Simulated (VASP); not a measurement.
## Ba: electric field gradients with PBE

Crystal: Ba.

```xyz
1
Lattice="4.0149 0.0000 0.0000 0.0000 4.0149 0.0000 0.0000 0.0000 4.0149" Properties=species:S:1:pos:R:3 pbc="T T T"
Ba    0.0000    0.0000    0.0000
```

This isn't the form of Ba at room conditions, which is bcc.

```
Program                : VASP 6.6.1
Task                   : electric field gradients
Functional             : PBE
Potentials or basis    : VASP PAW PBE potentials, release 64 (Ba_sv)
Cutoff                 : 520 eV
k mesh                 : 13 × 13 × 13
Occupations            : fermi-dirac, width 0.05 eV
Spin                   : no spin polarisation
Dipole correction      : no
Further INCAR settings : ALGO = Normal; EDIFF = 1e-08; NBANDS = 11
```

- Pressure: -0.2 GPa
- Largest electric field gradient by atom: zero within the noise of the run

Levels at points of the mesh, in eV from the Fermi level:
```
           k point  band 1  band 2  band 3  band 4  band 5  band 6  band 7  band 8  band 9  band 10
(0.00, 0.00, 0.00)  -29.22  -14.10  -14.10  -14.10   -2.57    0.07    0.07    4.63    4.63     4.63
```

Run time: 40 s on 1 thread of Intel(R) Xeon(R) Platinum 8259CL CPU @ 2.50GHz (Skylake/Cascade Lake), on a shared host, peak memory 0.2 GiB.

Caveat: spin-orbit coupling is left out, which moves the levels of the heavy elements.
